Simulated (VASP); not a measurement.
A run of VASP 6.6.1 is set up as follows.

Contents of POSCAR:

```
SiC
1.0
   -4.3797049987      4.3797049987     -4.3797049987
    4.3797049987      4.3797049987      4.3797049987
    4.3797049987     -4.3797049987     -4.3797049987
Si C
16 16
Direct
    0.0000000000      0.0000000000      0.7500000000
    0.0000000000      0.2500000000      0.5000000000
    0.0000000000      0.5000000000      0.2500000000
    0.0000000000      0.7500000000      0.0000000000
    0.2500000000      0.0000000000      0.5000000000
    0.2500000000      0.2500000000      0.2500000000
    0.2500000000      0.5000000000      0.0000000000
    0.2500000000      0.7500000000      0.7500000000
    0.5000000000      0.0000000000      0.2500000000
    0.5000000000      0.2500000000      0.0000000000
    0.5000000000      0.5000000000      0.7500000000
    0.5000000000      0.7500000000      0.5000000000
    0.7500000000      0.0000000000      0.0000000000
    0.7500000000      0.2500000000      0.7500000000
    0.7500000000      0.5000000000      0.5000000000
    0.7500000000      0.7500000000      0.2500000000
    0.0000000000      0.0000000000      0.0000000000
    0.0000000000      0.2500000000      0.7500000000
    0.0000000000      0.5000000000      0.5000000000
    0.0000000000      0.7500000000      0.2500000000
    0.2500000000      0.0000000000      0.7500000000
    0.2500000000      0.2500000000      0.5000000000
    0.2500000000      0.5000000000      0.2500000000
    0.2500000000      0.7500000000      0.0000000000
    0.5000000000      0.0000000000      0.5000000000
    0.5000000000      0.2500000000      0.2500000000
    0.5000000000      0.5000000000      0.0000000000
    0.5000000000      0.7500000000      0.7500000000
    0.7500000000      0.0000000000      0.2500000000
    0.7500000000      0.2500000000      0.0000000000
    0.7500000000      0.5000000000      0.7500000000
    0.7500000000      0.7500000000      0.5000000000
```

File INCAR.step1:

```
ALGO = Normal ; EDIFF = 1E-5
ENCUT = 520 ; GGA = PE
GGA_COMPAT = F ; ISIF = 2
ISMEAR = 0 ; LASPH = T
LREAL = Auto ; LWAVE = T
NBANDS = 86 ; NELM = 120
PREC = Accurate ; SIGMA = 0.01
```

Contents of INCAR.step2:

```
AEXX = 0.25 ; ALGO = Normal
EDIFF = 1E-6 ; ENCUT = 520
GGA = PE ; GGA_COMPAT = F
ISIF = 2 ; ISMEAR = 0
ISTART = 1 ; LASPH = T
LCHARG = T ; LELF = T
LHFCALC = T ; LREAL = Auto
LVHAR = T ; LWAVE = F
NBANDS = 86 ; NELM = 120
PREC = Accurate ; PRECFOCK = Fast
SIGMA = 0.01
```

File KPOINTS:

```
k-points
0
Gamma
  1 1 1
```

Potentials or basis: VASP PAW PBE potentials, release 64 (Si, C).

The run is started by

```console
$ cat potpaw_PBE.64/Si/POTCAR potpaw_PBE.64/C/POTCAR > POTCAR
$ cp INCAR.step1 INCAR
$ mpirun -np 1 vasp_gam > vasp.out
$ cp INCAR.step2 INCAR
$ mpirun -np 1 vasp_gam > vasp.out
```

(1) Predict the pressure.

(2) Predict the band gap on the k mesh.

Results:

(1) -4.1 GPa.

(2) 3.18 eV.

Caveat: the k points lie up to 1.01 Å⁻¹ apart; the PAW data sets were made with another functional, which shifts forces and pressure a little; an odd mesh through Γ misses points on the zone boundary, where band edges can lie.

Run time: the PBE0 single point behind this (32 atoms in its input) took 4 min (wall time) on one MPI rank of Intel Xeon 8481C. The host was shared with other jobs.
